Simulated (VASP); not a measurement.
Wanted: the native input for a VASP 6.6.1 run.

| Property | Result |
| --- | --- |
| Task | single point |
| Functional | r2SCAN |
| Potentials or basis | VASP PAW PBE potentials, release 64 (O, H, C) |
| Cutoff | 580 eV |
| k mesh | 1 × 1 × 1 |
| Occupations | fermi-dirac, width 0.02 eV |
| Spin | no spin polarisation |
| Dipole correction | no |
| Further INCAR settings | LREAL = Auto; ALGO = Normal; EDIFF = 1e-06; NBANDS = 72 |

System: H22CO12.

```
O H C
1.0
     7.13349    0.00000    0.00000
     0.00000    7.13349    0.00000
     0.00000    0.00000    7.13349
O H C
12 22 1
Direct
  0.07312 0.87820 0.95481
  0.81322 0.63723 0.64322
  0.41409 0.85390 0.14707
  0.20355 0.58919 0.60454
  0.60376 0.24698 0.70822
  0.82816 0.29115 0.08710
  0.53636 0.19050 0.28970
  0.77958 0.66398 0.12082
  0.12300 0.08928 0.42017
  0.43765 0.91467 0.59536
  0.34161 0.32733 0.00901
  0.18886 0.51262 0.21258
  0.06189 0.95063 0.84546
  0.20397 0.89608 0.99326
  0.72820 0.71976 0.57477
  0.76333 0.51188 0.62362
  0.42745 0.97016 0.22340
  0.34625 0.74867 0.22917
  0.21405 0.52068 0.48124
  0.07625 0.61500 0.61007
  0.50351 0.33128 0.79486
  0.56038 0.11243 0.70871
  0.78598 0.43831 0.05970
  0.78220 0.25166 0.96386
  0.55830 0.24026 0.41545
  0.66011 0.21264 0.21873
  0.86170 0.75160 0.04857
  0.64740 0.71684 0.12891
  0.12855 0.20432 0.35159
  0.04529 0.02037 0.31309
  0.37737 0.78103 0.63512
  0.33047 0.96152 0.51255
  0.41494 0.28260 0.10918
  0.16985 0.53967 0.92868
  0.22790 0.47292 0.04914
```

One way to write it, as run:

POSCAR

```
H22CO12
1.0
    7.1334920000      0.0000000000      0.0000000000
    0.0000000000      7.1334920000      0.0000000000
    0.0000000000      0.0000000000      7.1334920000
O H C
12 22 1
Direct
    0.0731198689      0.8781954196      0.9548058651
    0.8132202293      0.6372334896      0.6432193377
    0.4140889203      0.8539015674      0.1470668223
    0.2035468744      0.5891925021      0.6045426279
    0.6037575987      0.2469758149      0.7082225648
    0.8281638222      0.2911477296      0.0870961936
    0.5363572287      0.1904957628      0.2897038365
    0.7795761178      0.6639805582      0.1208244153
    0.1229972642      0.0892830608      0.4201728971
    0.4376538167      0.9146712438      0.5953605892
    0.3416138968      0.3273291678      1.0090149397
    0.1888556124      0.5126241117      1.2125758324
    0.0618911467      0.9506283879      0.8454625028
    0.2039674258      0.8960828722      0.9932582808
    0.7281987560      0.7197596913      0.5747675893
    0.7633288157      0.5118811376      0.6236216428
    0.4274484362      0.9701559909      0.2233969001
    0.3462539805      0.7486655904      0.2291724726
    0.2140466408      0.5206846801      0.4812369594
    0.0762459676      0.6150003392      0.6100658696
    0.5035121649      0.3312823509      0.7948561518
    0.5603847316      0.1124274058      0.7087132081
    0.7859825174      0.4383126805      0.0597042795
    0.7821975549      0.2516579538     -0.0361393831
    0.5582959930      0.2402610110      0.4154487031
    0.6601114854      0.2126448029      0.2187287797
    0.8616957866      0.7515954318      0.0485736859
    0.6473968149      0.7168438683      0.1289130204
    0.1285485426      0.2043178853      0.3515949832
    0.0452933851      0.0203687058      0.3130864940
    0.3773747836      0.7810340293      0.6351167142
    0.3304692849      0.9615206690      0.5125540198
    0.4149440414      0.2825965179      1.1091762632
    0.1698466894      0.5396655663      0.9286756052
    0.2278968001      0.4729240602      1.0491355426
```

INCAR.step1

```
SYSTEM = H22CO12
PREC = Accurate ; ENCUT = 580
ISMEAR = -1 ; SIGMA = 0.02
LREAL = Auto ; LASPH = .TRUE.
NELM = 120 ; NBANDS = 72
GGA = PE ; ALGO = Normal
EDIFF = 1E-5 ; LWAVE = .TRUE.
LCHARG = .FALSE. ; GGA_COMPAT = .FALSE.
```

INCAR.step2

```
SYSTEM = H22CO12
PREC = Accurate ; ENCUT = 580
EDIFF = 1E-6 ; ISMEAR = -1
SIGMA = 0.02 ; LREAL = Auto
LASPH = .TRUE. ; NELM = 120
ALGO = Normal ; ISIF = 2
LWAVE = .FALSE. ; LCHARG = .FALSE.
METAGGA = R2SCAN ; LMIXTAU = .TRUE.
NBANDS = 72 ; ISTART = 1
GGA_COMPAT = .FALSE.
```

KPOINTS

```
Automatic mesh
0
G
  1 1 1
  0 0 0
```

Potentials or basis: VASP PAW PBE potentials, release 64 (O, H, C).

The run is started by

```sh
$ cat potpaw_PBE.64/O/POTCAR potpaw_PBE.64/H/POTCAR potpaw_PBE.64/C/POTCAR > POTCAR
$ cp INCAR.step1 INCAR
$ mpirun -np 1 vasp_gam > vasp.out
$ cp INCAR.step2 INCAR
$ mpirun -np 1 vasp_gam > vasp.out
```

It gave:

The pressure is -4.2 GPa and the largest force is 4.451 eV/Å. The band gap on the k mesh is 5.16 eV.

Caveat: the k points lie up to 0.88 Å⁻¹ apart; the PAW data sets were made with another functional, which shifts forces and pressure a little.

It took 3.6 min on 1 thread of Intel Xeon 8481C, with other jobs on the host, peak memory 0.45 GiB.
